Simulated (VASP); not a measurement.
# HfN in VASP: single point with PBEsol

Aim: the single point of HfN with PBEsol.

All numbers are computed with VASP 6.6.1; they aren't measurements. Logs are shortened: lines on timing, memory, paths and dates and some standing lists are left out, and cuts for length are marked.

## Step 1: The cell of the first run

The cell holds a slab with vacuum, 8 atoms: a = 3.183 Å, b = 3.183 Å, c = 25.655 Å, α = 90.00°, β = 90.00°, γ = 90.00°.

## Step 2: Single point, PBEsol

Contents of INCAR:

```
SYSTEM = HfN
PREC = Accurate
ENCUT = 520
EDIFF = 1E-6
ISMEAR = 1
SIGMA = 0.1
LREAL = .False.
LASPH = .True.
NELM = 120
ALGO = Normal
ISIF = 2
LWAVE = .False.
LCHARG = .False.
LDIPOL = .True.
IDIPOL = 3
DIPOL = 0.5 0.5 0.364
GGA = PS
NBANDS = 40
GGA_COMPAT = .False.
NELMDL = -8
```

Contents of KPOINTS:

```
regular mesh
0
Gamma
  10 10 1
  0 0 0
```

Contents of POSCAR:

```
HfN
1.0
    3.1831898950      0.0000000000      0.0000000000
    0.0000000000      3.1831898950      0.0000000000
    0.0000000000      0.0000000000     25.6548486689
Hf N
4 4
Direct
    0.0000000000      0.0000000000      0.2338739190
    0.5000000000      0.5000000000      0.3203844113
    0.0000000000      0.0000000000      0.4078235575
    0.5000000000      0.5000000000      0.4994969551
    0.5000000000      0.5000000000      0.2338739190
    0.0000000000      0.0000000000      0.3178880082
    0.5000000000      0.5000000000      0.4096502968
    0.0000000000      0.0000000000      0.4915521536
```

Potentials or basis: VASP PAW PBE potentials, release 64 (Hf_pv, N).

Started as:

```console
$ cat potpaw_PBE.64/Hf_pv/POTCAR potpaw_PBE.64/N/POTCAR > POTCAR
$ mpirun -np 1 vasp_std > vasp.out
```

OUTCAR:

```text
SYSTEM = HfN
   PREC = Accurate
   ENCUT = 520
   EDIFF = 1E-6
   ISMEAR = 1
   LREAL = .False.
   LASPH = .True.
   NELM = 120
   ISIF = 2
   GGA = PS
   NELMDL = -8

 ion  position               nearest neighbor table
   1  0.000  0.000  0.234-   6 2.16   5 2.25   5 2.25   5 2.25   5 2.25   2 3.16   2 3.16   2 3.16
                             2 3.16
   2  0.500  0.500  0.320-   5 2.22   6 2.25   6 2.25   6 2.25   6 2.25   7 2.29   1 3.16   1 3.16
                             1 3.16   1 3.16   3 3.18   3 3.18   3 3.18   3 3.18
   3  0.000  0.000  0.408-   8 2.15   7 2.25   7 2.25   7 2.25   7 2.25   6 2.31   2 3.18   2 3.18
                             2 3.18   2 3.18   4 3.26   4 3.26   4 3.26   4 3.26
   4  0.500  0.500  0.499-   8 2.26   8 2.26   8 2.26   8 2.26   7 2.31   3 3.26   3 3.26   3 3.26
                             3 3.26
   5  0.500  0.500  0.234-   2 2.22   1 2.25   1 2.25   1 2.25   1 2.25
   6  0.000  0.000  0.318-   1 2.16   2 2.25   2 2.25   2 2.25   2 2.25   3 2.31
   7  0.500  0.500  0.410-   3 2.25   3 2.25   3 2.25   3 2.25   2 2.29   4 2.31
   8  0.000  0.000  0.492-   3 2.15   4 2.26   4 2.26   4 2.26   4 2.26

  LATTYP: Found a simple tetragonal cell.
 ALAT       =     3.1831898950
 C/A-ratio  =     8.0594779184

  Lattice vectors:

 A1 = (   3.1831898950,   0.0000000000,   0.0000000000)
 A2 = (   0.0000000000,   3.1831898950,   0.0000000000)
 A3 = (   0.0000000000,   0.0000000000,  25.6548486689)

Analysis of symmetry for initial positions (statically):
=====================================================================
 Subroutine PRICEL returns:
 Original cell was already a primitive cell.

 Routine SETGRP: Setting up the symmetry group for a
 simple tetragonal supercell.

 Subroutine GETGRP returns: Found  8 space group operations
 (whereof  8 operations were pure point group operations)
 out of a pool of 16 trial point group operations.

The static configuration has the point symmetry C_4v.

Analysis of symmetry for dynamics (positions and initial velocities):
=====================================================================
 Subroutine PRICEL returns:
 Original cell was already a primitive cell.

 Routine SETGRP: Setting up the symmetry group for a
 simple tetragonal supercell.

 Subroutine GETGRP returns: Found  8 space group operations
 (whereof  8 operations were pure point group operations)
 out of a pool of 16 trial point group operations.

The dynamic configuration has the point symmetry C_4v.

 Subroutine INISYM returns: Found  8 space group operations
 (whereof  8 operations are pure point group operations),
 and found     1 'primitive' translations

----------------------------------------------------------------------------------------

                                     Primitive cell

  volume of cell :     259.9528

  direct lattice vectors                    reciprocal lattice vectors
     3.183189895  0.000000000  0.000000000     0.314150281  0.000000000  0.000000000
     0.000000000  3.183189895  0.000000000     0.000000000  0.314150281  0.000000000
     0.000000000  0.000000000 25.654848669     0.000000000  0.000000000  0.038978987

  length of vectors
     3.183189895  3.183189895 25.654848669     0.314150281  0.314150281  0.038978987

  position of ions in fractional coordinates (direct lattice)
     0.000000000  0.000000000  0.233873919
     0.500000000  0.500000000  0.320384411
     0.000000000  0.000000000  0.407823558
     0.500000000  0.500000000  0.499496955
     0.500000000  0.500000000  0.233873919
     0.000000000  0.000000000  0.317888008
     0.500000000  0.500000000  0.409650297
     0.000000000  0.000000000  0.491552154

  ion indices of the primitive-cell ions
   primitive index   ion index
                 1           1
                 2           2
                 3           3
                 4           4
                 5           5
                 6           6
                 7           7
                 8           8

----------------------------------------------------------------------------------------

 KPOINTS: regular mesh

Automatic generation of k-mesh.
 Grid dimensions read from file:
 generate k-points for:   10   10    1

 Generating k-lattice:

  Cartesian coordinates                     Fractional coordinates (reciprocal lattice)
     0.031415028  0.000000000  0.000000000     0.100000000  0.000000000  0.000000000
     0.000000000  0.031415028  0.000000000     0.000000000  0.100000000  0.000000000
     0.000000000  0.000000000  0.038978987     0.000000000  0.000000000  1.000000000

  Length of vectors
     0.031415028  0.031415028  0.038978987

  Shift w.r.t. Gamma in fractional coordinates (k-lattice)
     0.000000000  0.000000000  0.000000000

 Subroutine IBZKPT returns following result:
 ===========================================

 Found     21 irreducible k-points:

 Following reciprocal coordinates:
            Coordinates               Weight
  0.000000  0.000000  0.000000      1.000000
  0.100000  0.000000  0.000000      4.000000
  0.200000  0.000000  0.000000      4.000000
  0.300000  0.000000  0.000000      4.000000
  0.400000  0.000000  0.000000      4.000000
  0.500000  0.000000  0.000000      2.000000
[... 13 lines left out ...]
  0.500000  0.400000  0.000000      4.000000
  0.500000  0.500000  0.000000      1.000000
   k-points           NKPTS =     21   k-points in BZ     NKDIM =     21   number of bands    NBANDS=     40
   number of dos      NEDOS =    301   number of ions     NIONS =      8
   total plane-waves  NPLWV = 110592
   dimension x,y,z NGX =    24 NGY =   24 NGZ =  192
   dimension x,y,z NGXF=    48 NGYF=   48 NGZF=  384
   ions per type =               4   4
   NGX,Y,Z   is equivalent  to a cutoff of  12.53, 12.53, 12.44 a.u.
   NGXF,Y,Z  is equivalent  to a cutoff of  25.07, 25.07, 24.88 a.u.
 SYSTEM =  HfN
   PREC   = accura    normal or accurate (medium, high low for compatibility)
   ISTART =      0    job   : 0-new  1-cont  2-samecut
   ICHARG =      2    charge: 1-file 2-atom 10-const
   ISPIN  =      1    spin polarized calculation?
   LNONCOLLINEAR =      F non collinear calculations
   LSORBIT =      F    spin-orbit coupling
   LASPH  =      T    aspherical Exc in radial PAW
   ENCUT  =  520.0 eV  38.22 Ry    6.18 a.u.   5.92  5.92 47.70*2*pi/ulx,y,z
   NELM   =    120;   NELMIN=  2; NELMDL= -8     # of ELM steps
   EDIFF  = 0.1E-05   stopping-criterion for ELM
   LREAL  =      F    real-space projection
   EDIFFG = 0.1E-04   stopping-criterion for IOM
   NSW    =      0    number of steps for IOM
   IBRION =     -1    ionic relax: 0-MD 1-quasi-New 2-CG
   NFREE  =      0    steps in history (QN), initial steepest desc. (CG)
   ISIF   =      2    stress and relaxation
   ISYM   =      2    0-nonsym 1-usesym 2-fastsym
   POTIM  = 0.5000    time-step for ionic-motion
   TEBEG  =    0.0;   TEEND  =   0.0 temperature during run
   PSTRESS=    0.0 pullay stress
   NELECT =      60.0000    total number of electrons
   NUPDOWN=      -1.0000    fix difference up-down
   EMIN   =  10.00;   EMAX   =-10.00  energy-range for DOS
   EFERMI =   0.00;   METHOD = LEGACY
   ISMEAR =     1;   SIGMA  =   0.10  broadening in eV -4-tet -1-fermi 0-gaus
   EFERMI_NEDOS =   21; number of points for ismear=-14 and -15
   IALGO  =     38    algorithm
   IMIX   =      4    mixing-type and parameters
     AMIX     =   0.40;   BMIX     =  1.00
     AMIX_MAG =   1.60;   BMIX_MAG =  1.00
  volume/ion in A,a.u.               =      32.49       219.28
  Fermi-wavevector in a.u.,A,eV,Ry     =   1.004216  1.897693 13.720788  1.008449
  Thomas-Fermi vector in A             =   2.136817
   LORBIT       =      0    0 simple, 1 ext, 2 COOP (PROOUT), +10 PAW based schemes
   GGA     = PS    functional components
   LHFCALC =     F    Hartree Fock is set to
   AEXX    =    0.0000 exact exchange contribution
   IVDW    =     0    specifies the selected vdW correction
   LEPSILON=     F    determine dielectric tensor
   LRPA    =     F    only Hartree local field effects (RPA)
 non-spin polarized calculation
 Methfessel and Paxton  Order N= 1 SIGMA  =   0.10
  energy-cutoff  :      520.00
  volume of cell :      259.95
 maximum number of plane-waves:      7064
 NGX is ok and might be reduce to    24
   NGX = 11   NGY = 11   NGZ = 95

 dipolmoment           0.000000      0.000000     -0.004096 electrons x Angstroem

 number of electron      59.9999983 magnetization

 dipolmoment           0.000000      0.000000      0.054632 electrons x Angstroem

 Free energy of the ion-electron system (eV)
  ---------------------------------------------------
  ext. energy  EPLUGINS =         0.00000000
  ---------------------------------------------------
  free energy    TOTEN  =       -89.15573668 eV

  energy without entropy =      -89.15487118  energy(sigma->0) =      -89.15544818

 E-fermi :   0.9621     XC(G=0):  -5.4913

 val. band max:        0.8839564635   @ k =   0.2000   0.1000   0.0000
 cond. band min:       0.9755349192   @ k =   0.3000   0.0000   0.0000
 fundamental gap:      0.0915784557
 Fermi energy:         0.9620602400

 k-point     1 :       0.0000    0.0000    0.0000
  band No.  band energies     occupation
      1     -31.1322      2.00000
      2     -31.0328      2.00000
      3     -30.6153      2.00000
      4     -30.6153      2.00000
      5     -30.6017      2.00000
      6     -30.4872      2.00000
[... 32 lines left out ...]
     39       3.1568      0.00000
     40       3.1568      0.00000

 k-point     2 :       0.1000    0.0000    0.0000
  band No.  band energies     occupation
      1     -31.1253      2.00000
      2     -31.0295      2.00000
      3     -30.6961      2.00000
      4     -30.6181      2.00000
      5     -30.6082      2.00000
      6     -30.5020      2.00000
[... 806 lines left out ...]
     39       6.1718      0.00000
     40       6.2141      0.00000

 k-point    21 :       0.5000    0.5000    0.0000
  band No.  band energies     occupation
      1     -31.0261      2.00000
      2     -31.0261      2.00000
      3     -30.9807      2.00000
      4     -30.9357      2.00000
      5     -30.9357      2.00000
      6     -30.8481      2.00000
[... 32 lines left out ...]
     39       6.0005      0.00000
     40       6.0675      0.00000

------------------------ aborting loop because EDIFF is reached ----------------------------------------

 vacuum level on the upper side and lower side of the slab       (xc-potential included)         0.164        -0.802

  FORCE on cell =-STRESS in cart. coord.  units (eV):
  Direction    XX          YY          ZZ          XY          YZ          ZX
  --------------------------------------------------------------------------------------
  -------------------------------------------------------------------------------------
  Total       -7.6579783     -7.6579783     -1.8245312      0.0000000      0.0000000      0.0000000
  in kB      -47.1987136    -47.1987136    -11.2452035      0.0000000      0.0000000      0.0000000
  external PRESSURE =     -35.2142102 kB  Pullay stress =       0.0000000 kB

 VOLUME and BASIS-vectors are now :
 -----------------------------------------------------------------------------
  energy-cutoff  :      520.00
  volume of cell :      259.95
      direct lattice vectors                 reciprocal lattice vectors
     3.183189895  0.000000000  0.000000000     0.314150281  0.000000000  0.000000000
     0.000000000  3.183189895  0.000000000     0.000000000  0.314150281  0.000000000
     0.000000000  0.000000000 25.654848669     0.000000000  0.000000000  0.038978987

 POSITION                                       TOTAL-FORCE (eV/Angst)
 -----------------------------------------------------------------------------------
      0.00000      0.00000      6.00000        -0.000000      0.000000      1.022165
      1.59159      1.59159      8.21941         0.000000     -0.000000      0.318708
      0.00000      0.00000     10.46265         0.000000     -0.000000     -0.525874
      1.59159      1.59159     12.81452         0.000000     -0.000000     -2.347371
      1.59159      1.59159      6.00000         0.000000     -0.000000     -0.939514
      0.00000      0.00000      8.15537         0.000000     -0.000000     -0.302955
      1.59159      1.59159     10.50952         0.000000      0.000000      0.867339
      0.00000      0.00000     12.61070         0.000000     -0.000000      1.907503
 -----------------------------------------------------------------------------------
    total drift:                                0.000000      0.000000     -0.000617

  FREE ENERGIE OF THE ION-ELECTRON SYSTEM (eV)
  ---------------------------------------------------
  free  energy   TOTEN  =       -89.1557366835 eV

  energy  without entropy=      -89.1548711824  energy(sigma->0) =      -89.15544818

 vacuum level on the upper side and lower side of the slab         4.369         3.395
```

Wall time 8.4 min (1 thread of Intel Xeon (Emerald Rapids), shared host); peak memory 0.44 GiB.

What came out:

- Free energy: -89.1557 eV
- Largest force: 2.347 eV/Å
- Band gap on the k mesh: zero (bands 30 and 31 overlap by 2.77 eV)

Forces in eV/Å, atoms in the order of the input:
```
Hf   0.000  0.000  1.022
Hf   0.000  0.000  0.319
Hf   0.000  0.000 -0.526
Hf   0.000  0.000 -2.347
N    0.000  0.000 -0.940
N    0.000  0.000 -0.303
N    0.000  0.000  0.867
N    0.000  0.000  1.908
```

Caveat: the PAW data sets were made with another functional, which shifts forces and pressure a little; spin-orbit coupling is left out, which moves the levels of the heavy elements.

The gap in the log of VASP goes by the Fermi energy; the results here count the filled bands.